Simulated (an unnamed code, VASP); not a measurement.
Two plane-wave programs on Be7S

The input INCAR:

```
  PREC = Accurate
  ENCUT = 600
  EDIFF = 1E-6
  ISMEAR = 0
  SIGMA = 0.1
  LREAL = F
  LASPH = T
  NELM = 120
  ALGO = Normal
  ISIF = 2
  LWAVE = F
  LCHARG = F
  GGA = PE
  NBANDS = 20
  GGA_COMPAT = F
```

The input KPOINTS:

```
regular mesh
0
Gamma
  6 6 4
```

File POSCAR:

```
Be7S
1.0
    2.2157655791     -2.4594480578      0.0000000000
    2.2157655791      2.4594480578      0.0000000000
    0.0000000000      0.0000000000      6.9899814385
Be S
7 1
Direct
    0.7610649929      0.2389350071      0.5000000000
    0.2389350071      0.7610649929      0.5000000000
    0.7442330362      0.7442330362      0.2975985117
    0.7442330362      0.7442330362      0.7024014883
    0.2557669638      0.2557669638      0.7024014883
    0.2557669638      0.2557669638      0.2975985117
    0.5000000000      0.5000000000      0.0000000000
    0.0000000000      0.0000000000      0.0000000000
```

Input for the unnamed code:

```yaml
crystal:
  lattice:
    - [2.2157655791, -2.4594480578, 0.0]
    - [2.2157655791, 2.4594480578, 0.0]
    - [0.0, 0.0, 6.9899814385]
  atoms:
    - { symbol: Be, position: [0.7610649929, 0.2389350071, 0.5] }
    - { symbol: Be, position: [0.2389350071, 0.7610649929, 0.5] }
    - { symbol: Be, position: [0.7442330362, 0.7442330362, 0.2975985117] }
    - { symbol: Be, position: [0.7442330362, 0.7442330362, 0.7024014883] }
    - { symbol: Be, position: [0.2557669638, 0.2557669638, 0.7024014883] }
    - { symbol: Be, position: [0.2557669638, 0.2557669638, 0.2975985117] }
    - { symbol: Be, position: [0.5, 0.5, 0.0] }
    - { symbol: S, position: [0.0, 0.0, 0.0] }
basis:
  ecutwfc: 420
kpoints:
  mp_grid: { grid: [6, 6, 4] }
hamiltonian:
  xc: pbe
scf:
  occupations: { method: gaussian, width: 0.1 }
  lower_state_search: "off"
output:
  forces: true
  stress: true
  eigenvalues: true
```

Alike in both runs: task single point; functional PBE; k mesh 6 × 6 × 4; occupations gaussian, width 0.1 eV; no spin polarisation.

|  | VASP | unnamed code |
| --- | --- | --- |
| version | VASP 6.6.1 | unnamed code |
| potentials or method | VASP PAW PBE potentials, release 64 (Be, S) | scalar-relativistic, plane waves, PAW |
| plane-wave cutoff (eV) | 600 | 420 |
| valence electrons in the cell | 20 | 20 |

|  | VASP | unnamed code | unnamed code less VASP |
| --- | --- | --- | --- |
| gap on the k mesh at the Fermi level (eV) | none | none | - |
| pressure (GPa) | 0.3 | 0.2 | -0.10 |
| traceless stress, the component that is largest in VASP (GPa) | 0.91 | 0.89 | -0.021 |
| rms of the force components (eV/Å) | 0.023 | 0.021 | -0.0023 |

Atom by atom the forces differ by 0.003 eV/Å (rms over components). A gap of «none» marks a metal or a gap that the smearing closes. With one functional, cell and mesh, what is left measures potentials, basis and numerics.

Run times:

|  | unnamed code | VASP |
| --- | --- | --- |
| wall time | 2.5 s | not given |
| run on | 1 thread | 1 core |
| processor | AMD EPYC 7R43 (Zen 3) | Intel Xeon 8259CL |
| launch command | `dft run input.yaml --threads 1 --pin off --max-ram 2560MiB --backend cpu --events-out ev --progress --plain --runs-dir out` | `mpirun -np 1 vasp_std > vasp.out` |

Each time is that of a single run on a shared host, so it is rough. A time includes anything else that the run computed. The unnamed code was a development build. These times show the scale of the cost.
